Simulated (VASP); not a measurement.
Runs of VASP 6.6.1 on SnAs2. The structure is that of space group F-43m (No. 216), or close to it. The cells are those of the table. The cell was generated, and may not be a known phase.

| task | cell | k mesh | cutoff (eV) | gap on the mesh (eV) | pressure (GPa) | relaxed volume (Å³/atom) |
| --- | --- | --- | --- | --- | --- | --- |
| single point | a = 4.885 Å, angles 60.0°, 3 atoms | 4 × 4 × 4 | 520 | none | -3.1 | - |
| single point | a = 4.765 Å, angles 60.0°, 3 atoms | 12 × 12 × 12 | 520 | none | 0.0 | - |
| relaxation of cell and atoms | relaxed from a = 4.780 Å, angles 60.0°, 3 atoms | 12 × 12 × 12 | 600 | none | 0.0 | 25.52 |
| single point | a = 4.780 Å, angles 60.0°, 3 atoms | 4 × 4 × 4 | 520 | none | -0.1 | - |
| relaxation of cell and atoms | relaxed from a = 4.885 Å, angles 60.0°, 3 atoms | 4 × 4 × 4 | 600 | none | 0.0 | (a) |

Alike in all rows: level PBE; potentials or basis VASP PAW PBE potentials, release 64 (Sn_d, As); no spin polarisation; smearing gaussian 0.1 eV.

**Question.** Estimate the missing entries.

**Answer.** (a) 25.70.

Caveats: some runs use coarse meshes; spin-orbit coupling is left out, which moves the levels of the heavy elements.

A k mesh can miss the band edges, and the runs leave out spin-orbit coupling on As, Sn.

A gap of «none» marks levels without a gap at the run's occupations.

Wall time of the runs with 3 atoms in the input: PBE single point (3 runs), 8.8 to 50 s each; PBE cell relaxation (2 runs), 32 s to 2 min each. They ran on one MPI rank of Intel Xeon 6975P-C (Granite Rapids). Launch command: `mpirun -np 1 vasp_std > vasp.out`. Each time covers all that its run computed. The hosts were shared, so the times are rough.
